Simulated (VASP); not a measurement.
Crystal: Si3Sn.

```
Si Sn
1.0
     2.03585    1.17540    6.68198
    -2.03585    1.17540    6.68198
     0.00000   -2.35080    6.68198
Si Sn
3 1
Direct
  0.00630 0.00630 0.00630
  0.49296 0.49296 0.49296
  0.37535 0.37535 0.37535
  0.87540 0.87540 0.87540
```

- Program: VASP 6.6.1
- Task: relaxation of cell and atoms
- Functional: r2SCAN
- Potentials or basis: VASP PAW PBE potentials, release 64 (Si, Sn_d)
- Cutoff: 600 eV
- k mesh: 6 × 6 × 6
- Occupations: fermi-dirac, width 0.02 eV
- Spin: no spin polarisation

At the start: pressure -1.6 GPa; volume 23.98 Å³/atom.

Where does the relaxation end?

Over 8 steps the energy falls by 2.6 meV/atom and the volume is 23.49 Å³/atom (-2.1 %); space group R3m (No. 160, to 0.1 Å) before and after.

Step by step:
| step | energy change (eV) | largest force (eV/Å) | pressure (GPa) | volume (Å³) |
| --- | --- | --- | --- | --- |
| 1 | 0.0000 | 0.0726 | -1.58 | 95.94 |
| 2 | -0.0060 | 0.0710 | 1.11 | 92.69 |
| 3 | -0.0103 | 0.0337 | 0.01 | 93.94 |
| 4 | -0.0103 | 0.0346 | -0.03 | 93.98 |
| 5 | -0.0104 | 0.0089 | -0.02 | 93.98 |
| 6 | -0.0104 | 0.0059 | -0.03 | 93.98 |
| 7 | -0.0104 | 0.0048 | 0.02 | 93.93 |
| 8 | -0.0104 | 0.0025 | 0.00 | 93.95 |

Final structure:
```cif
data_structure
_symmetry_space_group_name_H-M 'P 1'
_symmetry_Int_Tables_number 1
_cell_length_a 7.0288
_cell_length_b 7.0288
_cell_length_c 7.0288
_cell_angle_alpha 33.448
_cell_angle_beta 33.448
_cell_angle_gamma 33.448
_cell_volume 93.95
loop_
_atom_site_label
_atom_site_type_symbol
_atom_site_fract_x
_atom_site_fract_y
_atom_site_fract_z
_atom_site_occupancy
Si1 Si 0.00615 0.00615 0.00615 1
Si2 Si 0.49317 0.49317 0.49317 1
Si3 Si 0.37534 0.37534 0.37534 1
Sn1 Sn 0.87534 0.87534 0.87534 1
```

Caveat: the PAW data sets were made with another functional, which shifts forces and pressure a little.

The r2SCAN cell relaxation behind this (4 atoms in its input) took 33 min (wall time) on one MPI rank of Intel Xeon Platinum 8488C (Sapphire Rapids). Command: `mpirun -np 1 vasp_std > vasp.out`. The host was shared with other jobs, which can slow a run.
